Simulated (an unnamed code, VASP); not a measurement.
**AlGaN2 in VASP and in the unnamed code**

```
CELL_PARAMETERS angstrom
3.11529 0.00000 0.00000
0.00000 3.11529 0.00000
0.00000 0.00000 4.16511
ATOMIC_POSITIONS crystal
Al 0.50000 0.50000 0.50000
Ga 0.00000 0.00000 0.00000
N 0.50000 0.00000 0.74005
N 0.00000 0.50000 0.25995
```

Change from the starting cell: strain +0.000 along x and y, -0.050 along z, atoms carried along.

Alike in both runs: task single point; functional LDA; k mesh 8 × 8 × 6; occupations gaussian, width 0.05 eV; no spin polarisation.

|  | VASP | unnamed code |
| --- | --- | --- |
| version | VASP 6.6.1 | unnamed code |
| potentials or method | VASP PAW LDA potentials, release 64 (Al, Ga_d, N_h) | scalar-relativistic, plane waves, PAW |
| plane-wave cutoff (eV) | 1330 | 420 |
| valence electrons in the cell | 26 | 26 |

VASP gave:

| Item | Value |
| --- | --- |
| gap on the k mesh at the Fermi level (eV) | 3.42 |
| least direct gap on the mesh (eV) | 3.42 |
| pressure (GPa) | 12.4 |
| traceless stress, the component that is largest in VASP (GPa) | 3.51 |
| rms of the force components (eV/Å) | 0.062 |

Estimate the unnamed code's values.

gap on the k mesh at the Fermi level (eV): 3.44; least direct gap on the mesh (eV): 3.44; pressure (GPa): 11.4; traceless stress, the component that is largest in VASP (GPa): 3.56; rms of the force components (eV/Å): 0.050.

LDA's correlation is that of Perdew and Zunger in VASP and of Perdew and Wang (1992) in the unnamed code. Atom by atom the forces differ by 0.012 eV/Å (rms over components).

How long it took:

- unnamed code: 1.3 s of wall time on 2 threads of an Intel Xeon Platinum 8375C (Ice Lake), started by `dft run input.yaml --threads 2 --pin off --max-ram 5120MiB --backend cpu --events-out ev --progress --plain --runs-dir out`.

Each run was timed once on a shared host, so it is rough. A run may also have computed things that aren't shown. The unnamed code was a development build.
